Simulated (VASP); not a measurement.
**Ge8H3N: single point with PBEsol**

System: Ge8H3N, a slab with vacuum.

```
CELL_PARAMETERS angstrom
8.00445 0.00000 0.00000
4.00222 6.93206 0.00000
0.00000 0.00000 18.17475
ATOMIC_POSITIONS crystal
H 0.16667 0.16667 0.05502
H 0.66667 0.16667 0.05502
H 0.16667 0.66667 0.05502
H 0.66667 0.66667 0.05502
H 0.00440 0.49345 0.44325
H 0.52484 0.48013 0.44387
Ge 0.16667 0.16667 0.14030
Ge 0.66667 0.16667 0.14030
Ge 0.16667 0.66667 0.14030
Ge 0.66667 0.66667 0.14030
Ge 0.83230 0.33387 0.18184
Ge 0.33281 0.33304 0.18479
Ge 0.83182 0.83344 0.18376
Ge 0.32854 0.83566 0.18715
Ge 0.84971 0.32880 0.31518
Ge 0.35640 0.30741 0.31816
Ge 0.83083 0.83149 0.31820
Ge 0.38028 0.82392 0.32334
Ge 0.03094 0.97916 0.32310
Ge 0.51732 0.00036 0.39129
Ge 0.01741 0.49436 0.35799
Ge 0.51398 0.48475 0.35846
N 0.05176 0.08300 0.55759
N 0.01530 0.03772 0.50574
```

- Program: VASP 6.6.1
- Task: single point
- Functional: PBEsol
- Potentials or basis: VASP PAW PBE potentials, release 64 (H, Ge_d, N)
- Cutoff: 520 eV
- k mesh: 2 × 2 × 1
- Occupations: gaussian, width 0.05 eV
- Spin: no spin polarisation
- Dipole correction: no
- Further INCAR settings: LREAL = Auto; ALGO = Normal; EDIFF = 1e-07; NBANDS = 138

- Largest force: 1.855 eV/Å
- Band gap on the k mesh: 0.21 eV

Forces in eV/Å, atoms in the order of the input:
```
H    0.020 -0.065  0.007
H    0.038 -0.016 -0.002
H    0.059  0.021 -0.027
H   -0.050  0.041 -0.076
H    0.002  0.001 -0.018
H   -0.003  0.002 -0.019
Ge   0.093  0.037 -0.046
Ge  -0.016 -0.052 -0.012
Ge  -0.027 -0.085  0.150
Ge  -0.096  0.106  0.006
Ge  -0.005  0.008  0.002
Ge  -0.001 -0.007  0.006
Ge  -0.013  0.002 -0.002
Ge  -0.005  0.008 -0.011
Ge   0.005 -0.005 -0.011
Ge   0.003  0.012 -0.010
Ge   0.010 -0.003 -0.009
Ge  -0.004 -0.006  0.006
Ge  -0.006  0.008  0.024
Ge   0.000 -0.002  0.002
Ge  -0.006 -0.006  0.021
Ge   0.003 -0.001  0.021
N    0.795  0.530  1.590
N   -0.797 -0.529 -1.589
```

Levels at points of the mesh, in eV from the valence-band top:
```tsv
k point	band 117	band 118	band 119	band 120	band 121	band 122	band 123	band 124
(0.00, 0.00, 0.00)	-0.70	-0.63	-0.13	0.00	0.21	0.97	1.12	1.30
(0.50, 0.00, 0.00)	-1.56	-0.83	-0.71	-0.61	0.72	1.74	1.82	2.05
(0.50, 0.50, 0.00)	-1.55	-0.83	-0.64	-0.59	0.67	1.75	1.94	2.03
(0.00, 0.50, 0.00)	-1.59	-0.78	-0.68	-0.64	0.63	1.73	1.90	2.00
```

Run time: 39 min on 1 thread of AMD EPYC (Zen 3) (shared host), peak memory 1.1 GiB.

Caveat: the k points lie up to 0.45 Å⁻¹ apart; the standard files for N, O and F lose accuracy on very short bonds; there is no dipole correction, which matters where the two faces differ; the PAW data sets were made with another functional, which shifts forces and pressure a little.
